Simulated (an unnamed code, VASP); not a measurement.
ScGaS in VASP and in the unnamed code

```xyz
6
Lattice="3.7234 0.0000 0.0000 0.0000 3.7234 0.0000 0.0000 0.0000 7.8555" Properties=species:S:1:pos:R:3 pbc="T T T"
Sc    1.8617    0.0000    5.3679
Sc    0.0000    1.8617    2.4876
Ga    0.0000    0.0000    0.0000
Ga    1.8617    1.8617    0.0000
S     1.8617    0.0000    2.7918
S     0.0000    1.8617    5.0637
```

Change from the starting cell: species swapped into the PrTiGe type (P4/nmm, No. 129).

Alike in both runs: functional PBE; k mesh 6 × 6 × 2; occupations gaussian, width 0.1 eV; no spin polarisation.

The unnamed code relaxed the structure, and its values are those at the end. VASP's run is a single point on that final structure, the one shown.

```csv
,VASP,unnamed code
version,VASP 6.6.1,unnamed code
potentials or method,"VASP PAW PBE potentials, release 64 (Sc_sv, Ga_d, S)","scalar-relativistic, plane waves, PAW"
plane-wave cutoff (eV),520,420
valence electrons in the cell,60,60
```

VASP gave:

```
gap on the k mesh at the Fermi level (eV) : none
pressure (GPa)                            : 0.2
rms of the force components (eV/Å)        : 0.006
```

Question: Estimate the unnamed code's values.

Answer: gap on the k mesh at the Fermi level (eV): none; pressure (GPa): 0.1; rms of the force components (eV/Å): 0.005.

A gap of «none» marks a metal or a gap that the smearing closes.

The k mesh is coarse, so the values compare programs but aren't converged.

How long it took:

|  | VASP | unnamed code |
| --- | --- | --- |
| wall time | not given | 65 s |
| run on | 1 core | 1 thread |
| processor | virtual AMD Turin | Intel Xeon at 2.5 GHz (Skylake/Cascade Lake) |
| launch command | `mpirun -np 1 vasp_std > vasp.out` | `dft run input.yaml --threads 1 --pin off --max-ram 2560MiB --backend cpu --events-out ev --progress --plain --runs-dir out` |

Each run was timed once on a host shared with other jobs, which can slow it. The unnamed code's time covers its whole relaxation, of 6 steps. The unnamed code was a development build. These times show the scale of the cost.
